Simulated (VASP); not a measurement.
Runs of VASP 6.6.1 on Ir. The structure is that of space group Fm-3m (No. 225), or close to it. The cells are those of the table. 

| task | cell | k mesh | gap on the mesh (eV) | pressure (GPa) |
| --- | --- | --- | --- | --- |
| single point | a = 2.748 Å, angles 60.0°, 1 atom | 18 × 18 × 18 | none | (a) |
| single point | a = 2.721 Å, angles 60.0°, 1 atom | 18 × 18 × 18 | none | -8.9 |
| single point | a = 2.773 Å, angles 60.0°, 1 atom | 18 × 18 × 18 | none | -26.4 |
| single point | a = 2.725 Å, angles 60.0°, 1 atom | 8 × 8 × 8 | none | -8.9 |
| relaxation of cell and atoms | relaxed from a = 2.698 Å, angles 60.0°, 1 atom | 18 × 18 × 18 | none | 0.0 |

Alike in all rows: level LDA; potentials or basis VASP PAW LDA potentials, release 64 (Ir); no spin polarisation; cutoff (eV) 500; smearing gaussian 0.1 eV.

Task: Fill in the values left out.

Result: (a) -18.4.

Caveats: spin-orbit coupling is left out, which moves the levels of the heavy elements; the cell stands under tension (at least some runs).

A k mesh can miss the band edges, and the runs leave out spin-orbit coupling on Ir.

A gap of «none» marks levels without a gap at the run's occupations.

Wall times: LDA single point (4 runs), 5.3 to 23 s each; LDA cell relaxation, 59 s. They ran on one MPI rank of various AMD EPYC and Intel Xeon processors. Launch command: `mpirun -np 1 vasp_std > vasp.out`. The times give a sense of scale, and aren't a controlled comparison. The hosts were shared with other jobs.
